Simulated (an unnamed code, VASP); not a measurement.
One calculation of KF, two programs

INCAR

```
SYSTEM = KF
ALGO = Normal
EDIFF = 1E-7
ENCUT = 520
GGA = PE
ISIF = 2
ISMEAR = -1
LASPH = .TRUE.
LCHARG = .TRUE.
LELF = .TRUE.
LREAL = .FALSE.
LVHAR = .TRUE.
LWAVE = .FALSE.
NBANDS = 24
NELM = 100
PREC = Accurate
SIGMA = 0.02
```

KPOINTS

```
k-points
0
G
  6 6 6
  0 0 0
```

File POSCAR:

```
KF
1.0
    4.6962458216      0.0000000000      0.0000000000
   -2.3481229108      3.8841258561      0.0000000000
    0.0000000000      0.0000000000      5.2712956397
K F
2 2
Direct
    0.3292280699      0.6584561398     -0.0625000000
    0.6707719301      0.3415438602      0.4375000000
    0.3304067467      0.6608134934      0.4375000000
    0.6695932533      0.3391865066      0.9375000000
```

Input for the unnamed code:

```yaml
crystal:
  lattice:
    - [4.6962458216, 0.0, 0.0]
    - [-2.3481229108, 3.8841258561, 0.0]
    - [0.0, 0.0, 5.2712956397]
  atoms:
    - { symbol: K, position: [0.3292280699, 0.6584561398, -0.0625] }
    - { symbol: K, position: [0.6707719301, 0.3415438602, 0.4375] }
    - { symbol: F, position: [0.3304067467, 0.6608134934, 0.4375] }
    - { symbol: F, position: [0.6695932533, 0.3391865066, 0.9375] }
kpoints:
  mp_grid: { grid: [6, 6, 6] }
  band_path:
    path:
      - [0.0, 0.0, 0.0]
      - [0.5, 0.0, 0.0]
      - [0.3333333333, 0.3333333333, 0.0]
      - [0.0, 0.0, 0.5]
      - [0.5, 0.0, 0.5]
      - [0.3333333333, 0.3333333333, 0.5]
    npoints: 1
hamiltonian:
  xc: pbe
scf:
  occupations: { method: fermi_dirac, width: 0.02 }
  n_extra_bands: 5
output:
  forces: true
  stress: true
  eigenvalues: true
  write_density: true
  write_potential: true
  elf: true
  volumetric_format: npy
```

Change from the starting cell: uniaxial_x strain +4.7%.

Alike in both runs: task single point; functional PBE; k mesh 6 × 6 × 6; occupations fermi-dirac, width 0.02 eV; no spin polarisation.

|  | VASP | unnamed code |
| --- | --- | --- |
| version | VASP 6.6.1 | unnamed code |
| potentials or method | VASP PAW PBE potentials, release 64 (K_sv, F) | plane waves, PAW |
| plane-wave cutoff (eV) | 520 | 420 |
| valence electrons in the cell | 32 | 32 |

|  | VASP | unnamed code | unnamed code less VASP |
| --- | --- | --- | --- |
| gap on the k mesh at the Fermi level (eV) | 5.20 | 5.21 | +0.014 |
| pressure (GPa) | 0.1 | 0.1 | -0.01 |
| traceless stress, the component that is largest in VASP (GPa) | 0.81 | 0.77 | -0.043 |

The functional is the same, so the differences come from potentials, cutoffs and numerics.

Run times:

|  | unnamed code | VASP |
| --- | --- | --- |
| wall time | 3.9 s | not given |
| run on | 4 threads | 1 core |
| processor | Arm Neoverse N1 | Intel Xeon Platinum 8488C (Sapphire Rapids) |
| launch command | `dft run input.yaml --threads 4 --pin off --max-ram 3686MiB --backend cpu --events-out ev --progress --plain --runs-dir out` | `mpirun -np 1 vasp_std > vasp.out` |

Each run was timed once on a shared host, so it is rough. A run may also have computed things that aren't shown. The unnamed code was a development build.
